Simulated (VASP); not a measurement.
# N (P6_3/mmc) in VASP: phonons with PBE+D3(BJ)

Aim: the phonons of N with PBE+D3(BJ).

All numbers are computed with VASP 6.6.1; they aren't measurements. Logs are shortened: lines on timing, memory, paths and dates and some standing lists are left out, and cuts for length are marked.

## (1) The cell of the first run

It takes space group P6_3/mmc (No. 194, hexagonal). The conventional cell has a = 2.615 Å, b = 2.615 Å, c = 2.486 Å, α = 90.00°, β = 90.00°, γ = 120.00°. N (site symmetry -6m2) has 14 N at 1.96 to 2.61 Å within 2.7 Å.

## (2) Phonons, PBE+D3(BJ)

Input file INCAR:

```
SYSTEM = N
  PREC = Accurate
  ENCUT = 600
  EDIFF = 1E-8
  ISMEAR = -1
  SIGMA = 0.15
  LREAL = .FALSE.
  LASPH = .TRUE.
  NELM = 120
  ALGO = Normal
  ISIF = 2
  LWAVE = .FALSE.
  LCHARG = .FALSE.
  GGA = PE
  IVDW = 12
  IBRION = 6
  NFREE = 2
  POTIM = 0.015
  NSW = 1
  GGA_COMPAT = .FALSE.
```

Input file KPOINTS:

```
Automatic mesh
0
G
  18 18 16
  0 0 0
```

Input file POSCAR:

```
N
1.0
    2.6147439682      0.0000000000      0.0000000000
   -1.3073719841      2.2644347009      0.0000000000
    0.0000000000      0.0000000000      2.4860307511
N
2
Direct
    0.6666666667      0.3333333333      0.2500000000
    0.3333333333      0.6666666667      0.7500000000
```

Potentials or basis: VASP PAW PBE potentials, release 64 (N).

Command:

```console
$ cat potpaw_PBE.64/N/POTCAR > POTCAR
$ mpirun -np 1 vasp_std > vasp.out
```

OUTCAR:

```text
SYSTEM = N
   PREC = Accurate
   ENCUT = 600
   EDIFF = 1E-8
   ISMEAR = -1
   LREAL = .FALSE.
   LASPH = .TRUE.
   NELM = 120
   ISIF = 2
   GGA = PE
   IVDW = 12
   IBRION = 6
   NFREE = 2
   POTIM = 0.015
   NSW = 1
 IVDW          = 12

 ion  position               nearest neighbor table
   1  0.667  0.333  0.250-
   2  0.333  0.667  0.750-

  LATTYP: Found a hexagonal cell.
 ALAT       =     2.6147439682
 C/A-ratio  =     0.9507740648

  Lattice vectors:

 A1 = (   2.6147439682,   0.0000000000,   0.0000000000)
 A2 = (  -1.3073719841,   2.2644347009,   0.0000000000)
 A3 = (   0.0000000000,   0.0000000000,   2.4860307511)

Analysis of symmetry for initial positions (statically):
=====================================================================
 Subroutine PRICEL returns:
 Original cell was already a primitive cell.

 Routine SETGRP: Setting up the symmetry group for a
 hexagonal supercell.

 Subroutine GETGRP returns: Found 24 space group operations
 (whereof 12 operations were pure point group operations)
 out of a pool of 24 trial point group operations.

The static configuration has the point symmetry D_3d.
 The point group associated with its full space group is D_6h.

Analysis of symmetry for dynamics (positions and initial velocities):
=====================================================================
 Subroutine PRICEL returns:
 Original cell was already a primitive cell.

 Routine SETGRP: Setting up the symmetry group for a
 hexagonal supercell.

 Subroutine GETGRP returns: Found 24 space group operations
 (whereof 12 operations were pure point group operations)
 out of a pool of 24 trial point group operations.

The dynamic configuration has the point symmetry D_3d.
 The point group associated with its full space group is D_6h.

 Subroutine INISYM returns: Found 24 space group operations
 (whereof 12 operations are pure point group operations),
 and found     1 'primitive' translations

----------------------------------------------------------------------------------------

[... 140 lines left out ...]

  energy without entropy =       -9.40458701  energy(sigma->0) =       -9.43204135

------------------------ aborting loop because EDIFF is reached ----------------------------------------

 Edisp (eV)   -0.32029

 E8    (eV) :    -0.0805
[... 151 lines left out ...]
--------------------------------------- Ionic step        5  -------------------------------------------

 number of electron      10.0000000 magnetization

 Free energy of the ion-electron system (eV)
  ---------------------------------------------------
  ext. energy  EPLUGINS =         0.00000000
  ---------------------------------------------------
  free energy    TOTEN  =        -9.46334295 eV

  energy without entropy =       -9.40849270  energy(sigma->0) =       -9.43591782

 E-fermi :   5.7337     XC(G=0): -12.5337

 val. band max:        5.7299568850   @ k =  -0.1667   0.4444   0.0625
 cond. band min:       5.7408247618   @ k =  -0.1667   0.5556   0.3750
 fundamental gap:      0.0108678768
 Fermi energy:         5.7337104762

 k-point     1 :       0.0000    0.0000    0.0000
  band No.  band energies     occupation
      1     -15.0979      2.00000
      2      -0.6244      2.00000
      3       1.7318      2.00000
      4       3.4504      2.00000
      5       3.4504      2.00000
      6       8.3169      0.00000
      7       8.3169      0.00000
      8      11.2730      0.00000
      9      20.3824      0.00000
[... 265 lines left out ...]
 k-point    24 :       0.3889    0.1111    0.0000
  band No.  band energies     occupation
      1     -11.1528      2.00000
      2      -7.7238      2.00000
      3      -0.0850      2.00000
      4       4.5023      1.99946
      5       4.5924      1.99901
      6       7.5303      0.00001
      7       8.2032      0.00000
      8      10.2617      0.00000
      9      20.0268      0.00000

 [... further k-points ...]

------------------------ aborting loop because EDIFF is reached ----------------------------------------

 Edisp (eV)   -0.32016

 E8    (eV) :    -0.0805
[... 25 lines left out ...]
  FREE ENERGIE OF THE ION-ELECTRON SYSTEM (eV)
  ---------------------------------------------------
  free  energy   TOTEN  =        -9.7835015055 eV

  energy  without entropy=       -9.7286512571  energy(sigma->0) =       -9.75607638

 INTERNAL STRAIN TENSORS FROM DISPLACED ATOMS
 ============================================

 INTERNAL STRAIN TENSOR FOR ION    1 for displacements in x,y,z  (eV/Angst):
          X           Y           Z          XY          YZ          ZX
  --------------------------------------------------------------------------------
  x     0.00000     0.00000     0.00000   -10.33421     0.00000     0.00000
  y   -10.33421    10.33421     0.00000     0.00000     0.00000     0.00000
  z     0.00000    -0.00000     0.00000     0.00000     0.00000     0.00000

 INTERNAL STRAIN TENSOR FOR ION    2 for displacements in x,y,z  (eV/Angst):
          X           Y           Z          XY          YZ          ZX
  --------------------------------------------------------------------------------
  x     0.00000     0.00000     0.00000    10.33421     0.00000     0.00000
  y    10.33421   -10.33421     0.00000     0.00000     0.00000     0.00000
  z     0.00000     0.00000    -0.00000    -0.00000     0.00000     0.00000

 Eigenvectors and eigenvalues of the dynamical matrix
 ----------------------------------------------------

   1 f  =    0.000000 THz     0.000001 2PiTHz    0.000005 cm-1     0.000001 meV
             X         Y         Z           dx          dy          dz
      1.307372  0.754812  0.621508    -0.530376    0.467656    0.000000
     -0.000000  1.509623  1.864523    -0.530376    0.467656    0.000000

   2 f  =    0.000000 THz     0.000000 2PiTHz    0.000000 cm-1     0.000000 meV
             X         Y         Z           dx          dy          dz
      1.307372  0.754812  0.621508     0.000000   -0.000000    0.707107
     -0.000000  1.509623  1.864523     0.000000    0.000000    0.707107

   3 f/i=    0.000000 THz     0.000000 2PiTHz    0.000002 cm-1     0.000000 meV
             X         Y         Z           dx          dy          dz
      1.307372  0.754812  0.621508    -0.467656   -0.530376   -0.000000
     -0.000000  1.509623  1.864523    -0.467656   -0.530376    0.000000
[... 11 lines left out ...]
   6 f/i=   33.929239 THz   213.183697 2PiTHz 1131.757595 cm-1   140.319995 meV
             X         Y         Z           dx          dy          dz
      1.307372  0.754812  0.621508     0.000000    0.000000   -0.707107
     -0.000000  1.509623  1.864523     0.000000    0.000000    0.707107

 ELASTIC MODULI CONTR FROM IONIC RELAXATION (kBar)
 Direction    XX          YY          ZZ          XY          YZ          ZX
 --------------------------------------------------------------------------------
 XX           0.0000      0.0000      0.0000      0.0000      0.0000      0.0000
 YY           0.0000      0.0000      0.0000      0.0000      0.0000      0.0000
 ZZ           0.0000      0.0000      0.0000      0.0000      0.0000      0.0000
 XY           0.0000      0.0000      0.0000      0.0000      0.0000      0.0000
 YZ           0.0000      0.0000      0.0000      0.0000      0.0000      0.0000
 ZX           0.0000      0.0000      0.0000      0.0000      0.0000      0.0000
 --------------------------------------------------------------------------------
```

OSZICAR:

```text
N       E                     dE             d eps       ncg     rms          rms(c)
DAV:   1     0.305691878285E+02    0.30569E+02   -0.66608E+03  6131   0.121E+03
DAV:   2    -0.857225150779E+01   -0.39141E+02   -0.37722E+02  9630   0.239E+02
DAV:   3    -0.944364483414E+01   -0.87139E+00   -0.84775E+00  6456   0.308E+01
DAV:   4    -0.944761967328E+01   -0.39748E-02   -0.39725E-02  6350   0.205E+00
[... 42 lines left out ...]
DAV:   3    -0.946333282147E+01    0.41082E-04   -0.73330E-04 10351   0.262E-01    0.417E-02
DAV:   4    -0.946334301063E+01   -0.10189E-04   -0.34194E-05  9895   0.682E-02    0.668E-03
DAV:   5    -0.946334289020E+01    0.12043E-06   -0.25182E-06 10227   0.131E-02    0.272E-03
DAV:   6    -0.946334294864E+01   -0.58437E-07   -0.19195E-07  9929   0.542E-03    0.230E-04
DAV:   7    -0.946334294891E+01   -0.27467E-09   -0.35265E-09  5320   0.538E-04
   5 F= -.97835015E+01 E0= -.97560764E+01  d E =-.548502E-01
```

It took 6.5 min on 1 thread of Intel Xeon 8259CL, shared host; peak memory 0.43 GiB.

What came out:

```yaml
Highest_phonon_frequency_at_Γ: 0 cm⁻¹
Most_unstable_mode: 1132i cm⁻¹
Dispersion_energy_per_atom: -0.160 eV
```

Phonon frequencies in cm⁻¹ (negative: imaginary):
```
              q point            frequencies
(0.000, 0.000, 0.000)  -1132 -389 -389 0 0 0
```

Caveat: some modes are imaginary.
